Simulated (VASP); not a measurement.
Here is a VASP 6.6.1 calculation.

The input INCAR:

```
SYSTEM = ZrS
PREC = Accurate
ENCUT = 520
EDIFF = 1E-7
ISMEAR = 0
SIGMA = 0.15
LREAL = .False.
LASPH = .True.
NELM = 80
ALGO = Fast
ISIF = 2
LWAVE = .False.
LCHARG = .True.
GGA = PS
LELF = .True.
LVHAR = .True.
NBANDS = 16
```

KPOINTS

```
Automatic mesh
0
Gamma
  16 16 16
  0 0 0
```

The input POSCAR:

```
ZrS
1.0
    0.0000000000      2.5921875000      2.6250000000
    2.6578125000      0.0000000000      2.6250000000
    2.6578125000      2.5921875000      0.0000000000
Zr S
1 1
Direct
    0.0000000000      0.0000000000      0.0000000000
    0.5000000000      0.5000000000      0.5000000000
```

Potentials or basis: VASP PAW PBE potentials, release 64 (Zr_sv, S).

Run with:

```sh
$ cat potpaw_PBE.64/Zr_sv/POTCAR potpaw_PBE.64/S/POTCAR > POTCAR
$ mpirun -np 1 vasp_std > vasp.out
```

Question: Estimate the band gap on the k mesh.

Answer: Zero (bands 9 and 10 overlap by 2.78 eV).

Question: Predict the pressure.

Answer: -6.1 GPa.

Stress tensor (GPa, compression positive):
```
-8.92  0.00  0.00
 0.00 -2.96  0.00
 0.00  0.00 -6.34
```

Caveat: the cell differs from its parent crystal (strain +0.0125 x Voigt [1, -1, 0, 0, 0, 0]); the stress differs along the axes, from -9 to -3 GPa; the PAW data sets were made with another functional, which shifts forces and pressure a little.

Cost: the PBEsol single point behind this (2 atoms in its input) needed 10 min of wall time on one MPI rank of virtual AMD Turin. The host was shared, so the time is rough.
